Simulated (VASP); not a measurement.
# CuI (F-43m) in VASP: further runs

The runs below take CuI through single point, with PBE, LDA.

All numbers are computed with VASP 6.6.1; they aren't measurements. Logs are shortened: lines on timing, memory, paths and dates and some standing lists are left out, and cuts for length are marked.

## Step 1: The cell of the first run

The structure is cubic, space group F-43m (No. 216). Conventional cell: a = 6.024 Å, b = 6.024 Å, c = 6.024 Å, α = 90.00°, β = 90.00°, γ = 90.00°. Within 3.4 Å of Cu (site symmetry -43m) lie 4 I at 2.61 Å. Within 3.4 Å of I (site symmetry -43m) lie 4 Cu at 2.61 Å.

## Step 2: Single point, PBE

Contents of INCAR:

```
SYSTEM = CuI
  ALGO = Normal
  EDIFF = 1E-6
  ENCUT = 600
  GGA = PE
  GGA_COMPAT = .FALSE.
  ISIF = 2
  ISMEAR = 0
  LASPH = .TRUE.
  LCHARG = .FALSE.
  LREAL = .FALSE.
  LWAVE = .FALSE.
  NBANDS = 16
  NELM = 120
  PREC = Accurate
  SIGMA = 0.01
```

Contents of KPOINTS:

```
k-points
0
G
  2 2 2
  0 0 0
```

Contents of POSCAR:

```
CuI
1.0
    0.0000000000      3.0120429050      3.0120429050
    3.0120429050      0.0000000000      3.0120429050
    3.0120429050      3.0120429050      0.0000000000
Cu I
1 1
Direct
    0.2500000000      0.2500000000      0.2500000000
    0.0000000000      0.0000000000      0.0000000000
```

Potentials or basis: VASP PAW PBE potentials, release 64 (Cu, I).

Run with:

```
$ cat potpaw_PBE.64/Cu/POTCAR potpaw_PBE.64/I/POTCAR > POTCAR
$ mpirun -np 1 vasp_std > vasp.out
```

OUTCAR:

```text
SYSTEM = CuI
   EDIFF = 1E-6
   ENCUT = 600
   GGA = PE
   ISIF = 2
   ISMEAR = 0
   LASPH = .TRUE.
   LREAL = .FALSE.
   NELM = 120
   PREC = Accurate

 ion  position               nearest neighbor table
   1  0.250  0.250  0.250-   2 2.61   2 2.61   2 2.61   2 2.61
   2  0.000  0.000  0.000-   1 2.61   1 2.61   1 2.61   1 2.61

  LATTYP: Found a face centered cubic cell.
 ALAT       =     6.0240858100

  Lattice vectors:

 A1 = (   0.0000000000,   3.0120429050,   3.0120429050)
 A2 = (   3.0120429050,   0.0000000000,   3.0120429050)
 A3 = (   3.0120429050,   3.0120429050,   0.0000000000)

Analysis of symmetry for initial positions (statically):
=====================================================================
 Subroutine PRICEL returns:
 Original cell was already a primitive cell.

 Routine SETGRP: Setting up the symmetry group for a
 face centered cubic supercell.

 Subroutine GETGRP returns: Found 24 space group operations
 (whereof 24 operations were pure point group operations)
 out of a pool of 48 trial point group operations.

The static configuration has the point symmetry T_d .

Analysis of symmetry for dynamics (positions and initial velocities):
=====================================================================
 Subroutine PRICEL returns:
 Original cell was already a primitive cell.

 Routine SETGRP: Setting up the symmetry group for a
 face centered cubic supercell.

 Subroutine GETGRP returns: Found 24 space group operations
 (whereof 24 operations were pure point group operations)
 out of a pool of 48 trial point group operations.

The dynamic configuration has the point symmetry T_d .

 Subroutine INISYM returns: Found 24 space group operations
 (whereof 24 operations are pure point group operations),
 and found     1 'primitive' translations

----------------------------------------------------------------------------------------

                                     Primitive cell

  volume of cell :      54.6529

  direct lattice vectors                    reciprocal lattice vectors
     0.000000000  3.012042905  3.012042905    -0.166000291  0.166000291  0.166000291
     3.012042905  0.000000000  3.012042905     0.166000291 -0.166000291  0.166000291
     3.012042905  3.012042905  0.000000000     0.166000291  0.166000291 -0.166000291

  length of vectors
     4.259671927  4.259671927  4.259671927     0.287520939  0.287520939  0.287520939

  position of ions in fractional coordinates (direct lattice)
     0.250000000  0.250000000  0.250000000
     0.000000000  0.000000000  0.000000000

  ion indices of the primitive-cell ions
   primitive index   ion index
                 1           1
                 2           2

----------------------------------------------------------------------------------------

 KPOINTS: k-points

Automatic generation of k-mesh.
 Grid dimensions read from file:
 generate k-points for:    2    2    2

 Generating k-lattice:

  Cartesian coordinates                     Fractional coordinates (reciprocal lattice)
    -0.083000146  0.083000146  0.083000146     0.500000000  0.000000000  0.000000000
     0.083000146 -0.083000146  0.083000146     0.000000000  0.500000000  0.000000000
     0.083000146  0.083000146 -0.083000146     0.000000000  0.000000000  0.500000000

  Length of vectors
     0.143760469  0.143760469  0.143760469

  Shift w.r.t. Gamma in fractional coordinates (k-lattice)
     0.000000000  0.000000000  0.000000000

 Subroutine IBZKPT returns following result:
 ===========================================

 Found      3 irreducible k-points:

 Following reciprocal coordinates:
            Coordinates               Weight
  0.000000  0.000000  0.000000      1.000000
  0.500000  0.000000  0.000000      4.000000
  0.500000  0.500000  0.000000      3.000000
   k-points           NKPTS =      3   k-points in BZ     NKDIM =      3   number of bands    NBANDS=     16
   number of dos      NEDOS =    301   number of ions     NIONS =      2
   total plane-waves  NPLWV =  46656
   dimension x,y,z NGX =    36 NGY =   36 NGZ =   36
   dimension x,y,z NGXF=    72 NGYF=   72 NGZF=   72
   ions per type =               1   1
   NGX,Y,Z   is equivalent  to a cutoff of  14.05, 14.05, 14.05 a.u.
   NGXF,Y,Z  is equivalent  to a cutoff of  28.10, 28.10, 28.10 a.u.
 SYSTEM =  CuI
   PREC   = accura    normal or accurate (medium, high low for compatibility)
   ISTART =      0    job   : 0-new  1-cont  2-samecut
   ICHARG =      2    charge: 1-file 2-atom 10-const
   ISPIN  =      1    spin polarized calculation?
   LNONCOLLINEAR =      F non collinear calculations
   LSORBIT =      F    spin-orbit coupling
   LASPH  =      T    aspherical Exc in radial PAW
   ENCUT  =  600.0 eV  44.10 Ry    6.64 a.u.   8.51  8.51  8.51*2*pi/ulx,y,z
   NELM   =    120;   NELMIN=  2; NELMDL= -5     # of ELM steps
   EDIFF  = 0.1E-05   stopping-criterion for ELM
   LREAL  =      F    real-space projection
   EDIFFG = 0.1E-04   stopping-criterion for IOM
   NSW    =      0    number of steps for IOM
   IBRION =     -1    ionic relax: 0-MD 1-quasi-New 2-CG
   NFREE  =      0    steps in history (QN), initial steepest desc. (CG)
   ISIF   =      2    stress and relaxation
   ISYM   =      2    0-nonsym 1-usesym 2-fastsym
   POTIM  = 0.5000    time-step for ionic-motion
   TEBEG  =    0.0;   TEEND  =   0.0 temperature during run
   PSTRESS=    0.0 pullay stress
   NELECT =      18.0000    total number of electrons
   NUPDOWN=      -1.0000    fix difference up-down
   EMIN   =  10.00;   EMAX   =-10.00  energy-range for DOS
   EFERMI =   0.00;   METHOD = LEGACY
   ISMEAR =     0;   SIGMA  =   0.01  broadening in eV -4-tet -1-fermi 0-gaus
   EFERMI_NEDOS =   21; number of points for ismear=-14 and -15
   IALGO  =     38    algorithm
   IMIX   =      4    mixing-type and parameters
     AMIX     =   0.40;   BMIX     =  1.00
     AMIX_MAG =   1.60;   BMIX_MAG =  1.00
  volume/ion in A,a.u.               =      27.33       184.41
  Fermi-wavevector in a.u.,A,eV,Ry     =   1.130562  2.136453 17.390575  1.278171
  Thomas-Fermi vector in A             =   2.267259
   LORBIT       =      0    0 simple, 1 ext, 2 COOP (PROOUT), +10 PAW based schemes
   GGA     = PE    functional components
   LHFCALC =     F    Hartree Fock is set to
   AEXX    =    0.0000 exact exchange contribution
   IVDW    =     0    specifies the selected vdW correction
   LEPSILON=     F    determine dielectric tensor
   LRPA    =     F    only Hartree local field effects (RPA)
 non-spin polarized calculation
 Gauss-broadening in eV      SIGMA  =   0.01
  energy-cutoff  :      600.00
  volume of cell :       54.65
 maximum number of plane-waves:      1850
 NGX is ok and might be reduce to    36
   NGX = 17   NGY = 17   NGZ = 17

 number of electron      17.9999999 magnetization

 Free energy of the ion-electron system (eV)
  ---------------------------------------------------
  ext. energy  EPLUGINS =         0.00000000
  ---------------------------------------------------
  free energy    TOTEN  =        -4.63663875 eV

  energy without entropy =       -4.63663875  energy(sigma->0) =       -4.63663875

 E-fermi :   4.8202     XC(G=0):  -8.9220

 val. band max:        4.6960777498   @ k =   0.0000   0.0000   0.0000
 cond. band min:       5.9453034070   @ k =   0.0000   0.0000   0.0000
 fundamental gap:      1.2492256572
 Fermi energy:         4.8201554284

 k-point     1 :       0.0000    0.0000    0.0000
  band No.  band energies     occupation
      1      -9.1952      2.00000
      2       0.9947      2.00000
      3       0.9947      2.00000
      4       0.9947      2.00000
      5       2.6028      2.00000
      6       2.6028      2.00000
[... 8 lines left out ...]
     15      14.3575      0.00000
     16      14.3575      0.00000

 k-point     2 :       0.5000    0.0000    0.0000
  band No.  band energies     occupation
      1      -8.5922      2.00000
      2      -0.9143      2.00000
      3       1.0441      2.00000
      4       1.0441      2.00000
      5       2.6323      2.00000
      6       2.6323      2.00000
[... 8 lines left out ...]
     15      15.6877      0.00000
     16      15.6877      0.00000

 k-point     3 :       0.5000    0.5000    0.0000
  band No.  band energies     occupation
      1      -8.3865      2.00000
      2      -0.9063      2.00000
      3       0.9751      2.00000
      4       0.9751      2.00000
      5       2.5915      2.00000
      6       2.6779      2.00000
[... 8 lines left out ...]
     15      16.1055      0.00000
     16      16.8981      0.00000

------------------------ aborting loop because EDIFF is reached ----------------------------------------

  FORCE on cell =-STRESS in cart. coord.  units (eV):
  Direction    XX          YY          ZZ          XY          YZ          ZX
  --------------------------------------------------------------------------------------
  -------------------------------------------------------------------------------------
  Total        2.0499751      2.0499751      2.0499751      0.0000000      0.0000000      0.0000000
  in kB       60.0960206     60.0960206     60.0960206      0.0000000      0.0000000      0.0000000
  external PRESSURE =      60.0960206 kB  Pullay stress =       0.0000000 kB

 VOLUME and BASIS-vectors are now :
 -----------------------------------------------------------------------------
  energy-cutoff  :      600.00
  volume of cell :       54.65
      direct lattice vectors                 reciprocal lattice vectors
     0.000000000  3.012042905  3.012042905    -0.166000291  0.166000291  0.166000291
     3.012042905  0.000000000  3.012042905     0.166000291 -0.166000291  0.166000291
     3.012042905  3.012042905  0.000000000     0.166000291  0.166000291 -0.166000291

 POSITION                                       TOTAL-FORCE (eV/Angst)
 -----------------------------------------------------------------------------------
      1.50602      1.50602      1.50602        -0.000000     -0.000000     -0.000000
      0.00000      0.00000      0.00000         0.000000      0.000000      0.000000
 -----------------------------------------------------------------------------------
    total drift:                                0.000000      0.000000      0.000000

  FREE ENERGIE OF THE ION-ELECTRON SYSTEM (eV)
  ---------------------------------------------------
  free  energy   TOTEN  =        -4.6366387516 eV

  energy  without entropy=       -4.6366387516  energy(sigma->0) =       -4.63663875
```

Wall time 7.9 s (1 thread of Intel Xeon 8259CL, shared host); peak memory 0.2 GiB.

What came out:

```
Free energy            : -4.6366 eV
Pressure               : 6.0 GPa
Band gap on the k mesh : 1.25 eV
```

Caveat: the k points lie up to 0.90 Å⁻¹ apart; spin-orbit coupling is left out, which moves the levels of the heavy elements.

## Step 3: Single point, PBE

Contents of INCAR:

```
SYSTEM = CuI
PREC = Accurate
ENCUT = 600
EDIFF = 1E-6
ISMEAR = 0
SIGMA = 0.01
LREAL = .FALSE.
LASPH = .TRUE.
NELM = 120
ALGO = Normal
ISIF = 2
LWAVE = .FALSE.
LCHARG = .FALSE.
GGA = PE
NBANDS = 16
GGA_COMPAT = .FALSE.
```

Contents of KPOINTS:

```
regular mesh
0
G
  4 4 4
  0 0 0
```

POSCAR is that of step 2.

Potentials or basis: VASP PAW PBE potentials, release 64 (Cu, I).

Run with:

```
$ cat potpaw_PBE.64/Cu/POTCAR potpaw_PBE.64/I/POTCAR > POTCAR
$ mpirun -np 1 vasp_std > vasp.out
```

OUTCAR:

```text
SYSTEM = CuI
   PREC = Accurate
   ENCUT = 600
   EDIFF = 1E-6
   ISMEAR = 0
   LREAL = .FALSE.
   LASPH = .TRUE.
   NELM = 120
   ISIF = 2
   GGA = PE

 ion  position               nearest neighbor table
   1  0.250  0.250  0.250-   2 2.61   2 2.61   2 2.61   2 2.61
   2  0.000  0.000  0.000-   1 2.61   1 2.61   1 2.61   1 2.61

  LATTYP: Found a face centered cubic cell.
 ALAT       =     6.0240858100

  Lattice vectors:

 A1 = (   0.0000000000,   3.0120429050,   3.0120429050)
 A2 = (   3.0120429050,   0.0000000000,   3.0120429050)
 A3 = (   3.0120429050,   3.0120429050,   0.0000000000)

Analysis of symmetry for initial positions (statically):
=====================================================================
 Subroutine PRICEL returns:
 Original cell was already a primitive cell.

 Routine SETGRP: Setting up the symmetry group for a
 face centered cubic supercell.

 Subroutine GETGRP returns: Found 24 space group operations
 (whereof 24 operations were pure point group operations)
 out of a pool of 48 trial point group operations.

The static configuration has the point symmetry T_d .

Analysis of symmetry for dynamics (positions and initial velocities):
=====================================================================
 Subroutine PRICEL returns:
 Original cell was already a primitive cell.

 Routine SETGRP: Setting up the symmetry group for a
 face centered cubic supercell.

 Subroutine GETGRP returns: Found 24 space group operations
 (whereof 24 operations were pure point group operations)
 out of a pool of 48 trial point group operations.

The dynamic configuration has the point symmetry T_d .

 Subroutine INISYM returns: Found 24 space group operations
 (whereof 24 operations are pure point group operations),
 and found     1 'primitive' translations

[... 92 lines left out ...]
   ISMEAR =     0;   SIGMA  =   0.01  broadening in eV -4-tet -1-fermi 0-gaus
   EFERMI_NEDOS =   21; number of points for ismear=-14 and -15
   IALGO  =     38    algorithm
   IMIX   =      4    mixing-type and parameters
     AMIX     =   0.40;   BMIX     =  1.00
     AMIX_MAG =   1.60;   BMIX_MAG =  1.00
  volume/ion in A,a.u.               =      27.33       184.41
  Fermi-wavevector in a.u.,A,eV,Ry     =   1.130562  2.136453 17.390575  1.278171
  Thomas-Fermi vector in A             =   2.267259
   LORBIT       =      0    0 simple, 1 ext, 2 COOP (PROOUT), +10 PAW based schemes
   GGA     = PE    functional components
   LHFCALC =     F    Hartree Fock is set to
   AEXX    =    0.0000 exact exchange contribution
   IVDW    =     0    specifies the selected vdW correction
   LEPSILON=     F    determine dielectric tensor
   LRPA    =     F    only Hartree local field effects (RPA)
 non-spin polarized calculation
 Gauss-broadening in eV      SIGMA  =   0.01
  energy-cutoff  :      600.00
  volume of cell :       54.65
 maximum number of plane-waves:      1850
 NGX is ok and might be reduce to    36
   NGX = 17   NGY = 17   NGZ = 17

 number of electron      17.9999999 magnetization

 Free energy of the ion-electron system (eV)
  ---------------------------------------------------
  ext. energy  EPLUGINS =         0.00000000
  ---------------------------------------------------
  free energy    TOTEN  =        -5.52103893 eV

  energy without entropy =       -5.52103893  energy(sigma->0) =       -5.52103893

 E-fermi :   4.7411     XC(G=0):  -9.0182

 val. band max:        4.6540544673   @ k =   0.0000   0.0000   0.0000
 cond. band min:       5.8461708725   @ k =   0.0000   0.0000   0.0000
 fundamental gap:      1.1921164051
 Fermi energy:         4.7411027712

 k-point     1 :       0.0000    0.0000    0.0000
  band No.  band energies     occupation
      1      -9.4520      2.00000
      2       0.9272      2.00000
      3       0.9272      2.00000
      4       0.9272      2.00000
      5       2.7172      2.00000
      6       2.7172      2.00000
[... 129 lines left out ...]
      3       0.0263      2.00000
      4       0.7355      2.00000
      5       2.6543      2.00000
      6       2.6640      2.00000
[... 8 lines left out ...]
     15      16.2773      0.00000
     16      16.7376      0.00000

------------------------ aborting loop because EDIFF is reached ----------------------------------------

  FORCE on cell =-STRESS in cart. coord.  units (eV):
  Direction    XX          YY          ZZ          XY          YZ          ZX
  --------------------------------------------------------------------------------------
  -------------------------------------------------------------------------------------
  Total        0.4805738      0.4805738      0.4805738     -0.0000000     -0.0000000     -0.0000000
  in kB       14.0882559     14.0882559     14.0882559     -0.0000000     -0.0000000     -0.0000000
  external PRESSURE =      14.0882559 kB  Pullay stress =       0.0000000 kB

 VOLUME and BASIS-vectors are now :
 -----------------------------------------------------------------------------
  energy-cutoff  :      600.00
  volume of cell :       54.65
      direct lattice vectors                 reciprocal lattice vectors
     0.000000000  3.012042905  3.012042905    -0.166000291  0.166000291  0.166000291
     3.012042905  0.000000000  3.012042905     0.166000291 -0.166000291  0.166000291
     3.012042905  3.012042905  0.000000000     0.166000291  0.166000291 -0.166000291

 POSITION                                       TOTAL-FORCE (eV/Angst)
 -----------------------------------------------------------------------------------
      1.50602      1.50602      1.50602        -0.000000     -0.000000     -0.000000
      0.00000      0.00000      0.00000         0.000000      0.000000      0.000000
 -----------------------------------------------------------------------------------
    total drift:                                0.000000      0.000000      0.000000

  FREE ENERGIE OF THE ION-ELECTRON SYSTEM (eV)
  ---------------------------------------------------
  free  energy   TOTEN  =        -5.5210389258 eV

  energy  without entropy=       -5.5210389258  energy(sigma->0) =       -5.52103893
```

OSZICAR:

```text
N       E                     dE             d eps       ncg     rms          rms(c)
DAV:   1     0.101835366307E+03    0.10184E+03   -0.83119E+03   256   0.137E+03
DAV:   2     0.951001637842E+00   -0.10088E+03   -0.91902E+02   280   0.250E+02
DAV:   3    -0.555942458536E+01   -0.65104E+01   -0.64169E+01   344   0.657E+01
DAV:   4    -0.573771683024E+01   -0.17829E+00   -0.17823E+00   296   0.101E+01
DAV:   5    -0.574765119962E+01   -0.99344E-02   -0.99342E-02   400   0.266E+00    0.514E+00
DAV:   6    -0.566836702516E+01    0.79284E-01   -0.27262E+00   256   0.453E+01    0.343E+00
DAV:   7    -0.552165747038E+01    0.14671E+00   -0.64775E-01   304   0.268E+01    0.169E+00
DAV:   8    -0.552313809913E+01   -0.14806E-02   -0.37642E-02   392   0.274E+00    0.433E-01
DAV:   9    -0.552082404132E+01    0.23141E-02   -0.93720E-03   312   0.289E+00    0.125E-01
DAV:  10    -0.552103515394E+01   -0.21111E-03   -0.63821E-04   328   0.198E-01    0.383E-02
DAV:  11    -0.552103883056E+01   -0.36766E-05   -0.15992E-04   304   0.356E-01    0.267E-02
DAV:  12    -0.552103930464E+01   -0.47408E-06   -0.13288E-05   424   0.415E-02    0.207E-02
DAV:  13    -0.552103810568E+01    0.11990E-05   -0.57323E-06   312   0.759E-02    0.573E-03
DAV:  14    -0.552103892585E+01   -0.82016E-06   -0.17555E-06   280   0.208E-02
   1 F= -.55210389E+01 E0= -.55210389E+01  d E =-.326650E-36
```

It took 13 s on 1 thread of Intel Xeon 8259CL, shared host; peak memory 0.2 GiB.

Results:

```
Free energy            : -5.5210 eV
Pressure               : 1.4 GPa
Band gap on the k mesh : 1.19 eV
```

Levels at points of the mesh, in eV from the valence-band top:
```csv
k point,band 7,band 8,band 9,band 10,band 11,band 12
"(0.00, 0.00, 0.00)",0.00,0.00,0.00,1.19,4.84,4.84
"(0.50, 0.00, 0.00)",-1.86,-0.74,-0.74,2.17,5.39,5.39
"(0.50, 0.50, 0.00)",-1.85,-1.57,-1.57,2.67,2.89,9.33
```

Caveat: the k points lie up to 0.45 Å⁻¹ apart; spin-orbit coupling is left out, which moves the levels of the heavy elements. Expect the measured gap to be larger: semilocal functionals such as PBE lack the derivative discontinuity.

(Continued in part 2 of 2.)
